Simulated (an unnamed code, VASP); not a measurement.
## Two plane-wave programs on C3N4

INCAR

```
SYSTEM = C3N4
PREC = Accurate
ENCUT = 600
EDIFF = 1E-6
ISMEAR = 0
SIGMA = 0.01
LREAL = .False.
LASPH = .True.
NELM = 120
ALGO = Normal
ISIF = 2
LWAVE = .False.
LCHARG = .False.
GGA = PS
NBANDS = 25
GGA_COMPAT = .False.
```

Contents of KPOINTS:

```
regular mesh
0
Gamma
  6 6 6
  0 0 0
```

Contents of POSCAR:

```
C3N4
1.0
    3.4567600000      0.0000000000      0.0000000000
    0.0000000000      3.4567600000      0.0000000000
    0.0000000000      0.0000000000      3.4567600000
C N
3 4
Direct
    0.0000000000      0.0000000000      0.5000000000
    0.5000000000      0.0000000000      0.0000000000
    0.0000000000      0.5000000000      0.0000000000
    0.2456900000      0.2456900000      0.7543100000
    0.7543100000      0.7543100000      0.7543100000
    0.2456900000      0.7543100000      0.2456900000
    0.7543100000      0.2456900000      0.2456900000
```

Input for the unnamed code:

```yaml
crystal:
  lattice:
    - [3.45676, 0.0, 0.0]
    - [0.0, 3.45676, 0.0]
    - [0.0, 0.0, 3.45676]
  atoms:
    - { symbol: C, position: [0.0, 0.0, 0.5] }
    - { symbol: C, position: [0.5, 0.0, 0.0] }
    - { symbol: C, position: [0.0, 0.5, 0.0] }
    - { symbol: "N", position: [0.24569, 0.24569, 0.75431] }
    - { symbol: "N", position: [0.75431, 0.75431, 0.75431] }
    - { symbol: "N", position: [0.24569, 0.75431, 0.24569] }
    - { symbol: "N", position: [0.75431, 0.24569, 0.24569] }
kpoints:
  mp_grid:
    grid: [6, 6, 6]
  band_path:
    path:
      - [0.0, 0.0, 0.0]
      - [0.0, 0.5, 0.0]
      - [0.5, 0.5, 0.0]
      - [0.0, 0.0, 0.0]
      - [0.5, 0.5, 0.5]
      - [0.0, 0.5, 0.0]
    npoints: 6
hamiltonian:
  xc: pbesol
scf:
  n_extra_bands: 8
  occupations:
    method: fixed
```

Alike in both runs: task single point; functional PBEsol; k mesh 6 × 6 × 6; no spin polarisation.

|  | VASP | unnamed code |
| --- | --- | --- |
| version | VASP 6.6.1 | unnamed code |
| potentials or method | VASP PAW PBE potentials, release 64 (C, N), cutoff 600 eV | plane waves, PAW |
| occupations | gaussian, width 0.01 eV | fixed |
| valence electrons in the cell | 32 | 32 |

|  | VASP | unnamed code | unnamed code less VASP |
| --- | --- | --- | --- |
| gap on the k mesh at the Fermi level (eV) | 2.37 | 2.39 | +0.018 |

VASP's potentials were made for PBE, not for PBEsol.
